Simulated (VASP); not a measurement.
**WS2: relaxation of the atoms with r2SCAN**

System: WS2, a slab with vacuum.

```
CELL_PARAMETERS angstrom
3.18110 0.00000 0.00000
-1.59055 2.75491 0.00000
0.00000 0.00000 16.69648
ATOMIC_POSITIONS crystal
W 0.33333 0.66667 0.00000
S 0.66667 0.33333 0.90802
S 0.66667 0.33333 0.09198
```

This cell differs from its parent crystal: strain along c alone, the other axes held: -1.5 %.

| Property | Result |
| --- | --- |
| Program | VASP 6.6.1 |
| Task | relaxation of the atoms |
| Functional | r2SCAN |
| Potentials or basis | VASP PAW PBE potentials, release 64 (W_sv, S) |
| Cutoff | 520 eV |
| k mesh | 12 × 12 × 2 |
| Occupations | gaussian, width 0.02 eV |
| Spin | no spin polarisation |
| Dipole correction | no |
| Further INCAR settings | ALGO = Normal; EDIFF = 1e-06; IBRION = 2; EDIFFG = -0.008; NSW = 60 |

* Energy gained by relaxing: 4.2 meV/atom
* Ionic steps: 3
* Band gap on the k mesh: 1.92 eV (least direct gap 1.93 eV)

The path:
```csv
step,energy change (eV),largest force (eV/Å),pressure (GPa)
1,0.0000,0.5261,1.04
2,-0.0127,0.0176,-0.01
3,-0.0127,0.0002,0.03
```

Final structure:
```yaml
crystal:
  lattice:
    - [3.18110, 0.00000, 0.00000]
    - [-1.59055, 2.75491, 0.00000]
    - [0.00000, 0.00000, 16.69648]
  atoms:
    - { symbol: W, position: [0.33333, 0.66667, 0.00000] }
    - { symbol: S, position: [0.66667, 0.33333, 0.90655] }
    - { symbol: S, position: [0.66667, 0.33333, 0.09345] }
```

Levels at points of the mesh, in eV from the valence-band top:
```tsv
k point	band 9	band 10	band 11	band 12	band 13	band 14	band 15	band 16	band 17
(0.00, 0.00, 0.00)	-3.06	-2.22	-1.77	-1.77	0.00	3.08	3.08	3.23	3.23
(0.50, 0.00, 0.00)	-4.64	-3.63	-2.27	-1.42	-0.98	3.01	3.47	4.42	5.01
(0.00, 0.00, 0.50)	-3.06	-2.22	-1.77	-1.77	0.00	3.08	3.08	3.23	3.23
(0.50, 0.00, 0.50)	-4.64	-3.63	-2.27	-1.42	-0.98	3.01	3.47	4.42	5.01
```

It took 2.8 min on 4 MPI ranks on Oxide Virtual Turin-like Processor, with other jobs on the host, peak memory 0.31 GiB a rank.

Caveat: the cell differs from its parent crystal (strain along c alone, the other axes held: -1.5 %); there is no dipole correction, which matters where the two faces differ; the PAW data sets were made with another functional, which shifts forces and pressure a little; spin-orbit coupling is left out, which moves the levels of the heavy elements.
